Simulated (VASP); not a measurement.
A run of VASP 6.6.1 is set up as follows.

INCAR

```
SYSTEM = B15As16
  PREC = Accurate
  ENCUT = 420
  EDIFF = 1E-6
  ISMEAR = -1
  SIGMA = 0.01
  LREAL = Auto
  LASPH = .TRUE.
  NELM = 200
  ALGO = Normal
  ISIF = 2
  LWAVE = .FALSE.
  LCHARG = .FALSE.
  ISPIN = 2
  MAGMOM = 0.02 0 0.02 -0.01 0 0 0.04 0.04 0.02 0.04 0.04 -0.01 0.04 0.04 -0.01 -0.01 0.02 0.02 -0.01 0.02 -0.12 0.02 0.01 0.02 0.02 0.1 0.1 -0.01 0.01 0.1 0.01
  LORBIT = 11
  NUPDOWN = 1.0
  GGA = PE
  NBANDS = 88
  GGA_COMPAT = .FALSE.
```

Contents of KPOINTS:

```
Automatic mesh
0
G
  1 1 1
  0 0 0
```

The input POSCAR:

```
B15As16
1.0
   -4.8093417967      4.8093417967     -4.8093417967
    4.8093417967      4.8093417967      4.8093417967
    4.8093417967     -4.8093417967     -4.8093417967
B As
15 16
Direct
   -0.0002003971      0.0000852597      0.7493403296
   -0.0012665359      0.2497658781      0.4991660437
   -0.0002046965      0.4999369463      0.2494841865
    0.0002972275      0.7501628509     -0.0004344412
    0.2494640109     -0.0009984128      0.4991508885
    0.2494675643      0.2497520283      0.2484052260
    0.2499209850      0.5002322096     -0.0001879554
    0.2499274138      0.7504120074      0.7496297964
    0.4996495391      0.0000851941      0.2494897287
    0.4999425830      0.2502050733     -0.0001998607
    0.4999446040      0.7503990034      0.4996114325
    0.7498746171      0.0006022731     -0.0004368289
    0.7501212764      0.2502079757      0.7496336545
    0.7501204565      0.5002318606      0.4996058550
    0.7498745236      0.7501644923      0.2500043009
   -0.0013672493     -0.0010789648     -0.0017798902
    0.0008455099      0.2503148132      0.7496967004
    0.0008399847      0.5002944391      0.4997107014
   -0.0013679613      0.7488178150      0.2483232221
    0.2500250262      0.0011268853      0.7496944626
    0.2423487893      0.2426217558      0.4920278687
    0.2500257493      0.5002992641      0.2505315972
    0.2506748299      0.7499864650     -0.0006143145
    0.5000077891      0.0011143020      0.4997159584
    0.5000125937      0.2503137185      0.2505202507
    0.5001167212      0.5004059917      0.0024353916
    0.5001293410      0.7530066501      0.7498127944
    0.7485439967     -0.0010688818      0.2483287650
    0.7496989519      0.2509638113     -0.0006084121
    0.7527407582      0.5004039034      0.7497991255
    0.7497007012      0.7499915299      0.5003752274
```

Potentials or basis: VASP PAW PBE potentials, release 64 (B, As).

The run is started by

```bash
$ cat potpaw_PBE.64/B/POTCAR potpaw_PBE.64/As/POTCAR > POTCAR
$ mpirun -np 1 vasp_gam > vasp.out
```

Problem. Predict the largest force.

Solution. 0.537 eV/Å.

Problem. What does it give for the pressure?

Solution. 1.7 GPa.

Stress tensor (GPa, compression positive):
```
 1.66  0.06 -0.06
 0.06  1.65 -0.05
-0.06 -0.05  1.65
```

Caveat: the k points lie up to 0.92 Å⁻¹ apart; the total moment is fixed, so each spin has its own Fermi level.

Run time: the PBE single point behind this (31 atoms in its input) took 8 min on one MPI rank of Intel Xeon 8259CL. The host was shared, so the time is rough.
